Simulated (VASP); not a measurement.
Crystal: Mo.

```
Mo
1.0
    -1.57342    1.57342    1.57342
     1.57342   -1.57342    1.57342
     1.57342    1.57342   -1.57342
Mo
1
Direct
  0.00000 0.00000 0.00000
```

* Program: VASP 6.6.1
* Task: relaxation of cell and atoms
* Functional: PBE
* Potentials or basis: VASP PAW PBE potentials, release 64 (Mo_sv)
* Cutoff: 500 eV
* k mesh: 15 × 15 × 15
* Occupations: methfessel-paxton, width 0.1 eV
* Spin: no spin polarisation

At the start: pressure 4.4 GPa; volume 15.58 Å³/atom.

Question: Where does the relaxation end?

Answer: Over 3 steps the energy falls by 3.5 meV/atom and the volume is 15.84 Å³/atom (+1.7 %); space group Im-3m (No. 229, to 0.1 Å) before and after.

Step by step:
```
step  energy change (eV)  largest force (eV/Å)  pressure (GPa)  volume (Å³)
   1              0.0000                0.0000            4.42        15.58
   2              0.0223                0.0000          -10.82        16.57
   3             -0.0035                0.0000           -0.07        15.84
```

Final structure:
```xyz
1
Lattice="-1.5821 1.5821 1.5821 1.5821 -1.5821 1.5821 1.5821 1.5821 -1.5821" Properties=species:S:1:pos:R:3 pbc="T T T"
Mo    0.0000    0.0000    0.0000
```

Cost: the PBE cell relaxation behind this took 25 s on one MPI rank of Intel Xeon 8259CL. The command was `mpirun -np 1 vasp_std > vasp.out`. The host was shared with other jobs, which can slow a run.
